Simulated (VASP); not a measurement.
Write the native input for VASP 6.6.1 that does the following.

- Task: single point
- Functional: LDA
- Potentials or basis: VASP PAW LDA potentials, release 64 (O, H, S)
- Cutoff: 520 eV
- k mesh: 1 × 1 × 1
- Occupations: fermi-dirac, width 0.02 eV
- Spin: no spin polarisation
- Dipole correction: no
- Further INCAR settings: ALGO = Normal; EDIFF = 1e-06; NBANDS = 44

The structure of H14SO6 lies in POSCAR:

```
H14SO6
1.0
    6.2144650000      0.0000000000      0.0000000000
    0.0000000000      6.2144650000      0.0000000000
    0.0000000000      0.0000000000      6.2144650000
O H S
6 14 1
Direct
    0.4204706278      0.5256606965      0.7012510329
    0.1407039866      0.3910714760      0.4005815464
    0.5193528325      0.9267571706      0.9879048317
    0.7245515101      0.2634176876      0.3138484166
    0.1525634145      0.6170442669      0.0167673323
    0.7361534742      0.8689565393      0.5001556852
    0.4576097862      0.6478272868      0.6033343176
    0.3273330850      0.4530076201      0.5915875301
    0.1538507337      0.4738943739      0.2561282427
    0.2048768478      0.2466020808      0.3785362054
    0.6109295008      1.0352299031      0.9013487082
    0.6367402504      0.8488421771      1.0674128827
    0.8682485137      0.3283951233      0.3340271447
    0.7124507098      0.3079750228      0.1577287828
    0.2244119164      0.5555908674     -0.0976431600
    0.2075963096      0.7692697601      0.0352242711
    0.6232233990      0.8458008855      0.6175752860
    0.6944443327      1.0168051473      0.4648670481
    0.0507042843      0.2687600622      0.8071974015
   -0.1325616928      0.0209350282      0.6481973911
   -0.0631108229      0.0902410747      0.8510628027
```

These files were run (other wordings do the same):

INCAR

```
SYSTEM = H14SO6
PREC = Accurate
ENCUT = 520
EDIFF = 1E-6
ISMEAR = -1
SIGMA = 0.02
LREAL = .FALSE.
LASPH = .TRUE.
NELM = 120
ALGO = Normal
ISIF = 2
LWAVE = .FALSE.
LCHARG = .FALSE.
NBANDS = 44
GGA_COMPAT = .FALSE.
```

KPOINTS

```
Automatic mesh
0
G
  1 1 1
  0 0 0
```

Potentials or basis: VASP PAW LDA potentials, release 64 (O, H, S).

Command:

```sh
$ cat potpaw_LDA.64/O/POTCAR potpaw_LDA.64/H/POTCAR potpaw_LDA.64/S/POTCAR > POTCAR
$ mpirun -np 1 vasp_gam > vasp.out
```

It gave:

```yaml
Pressure: -0.7 GPa
Largest_force: 5.186 eV/Å
```

Caveat: the k points lie up to 1.01 Å⁻¹ apart, too coarse for converged energies, forces and pressures.

Run time: 12 s on 1 thread of Intel(R) Xeon(R) Processor (Emerald Rapids) (shared host), peak memory 0.24 GiB.
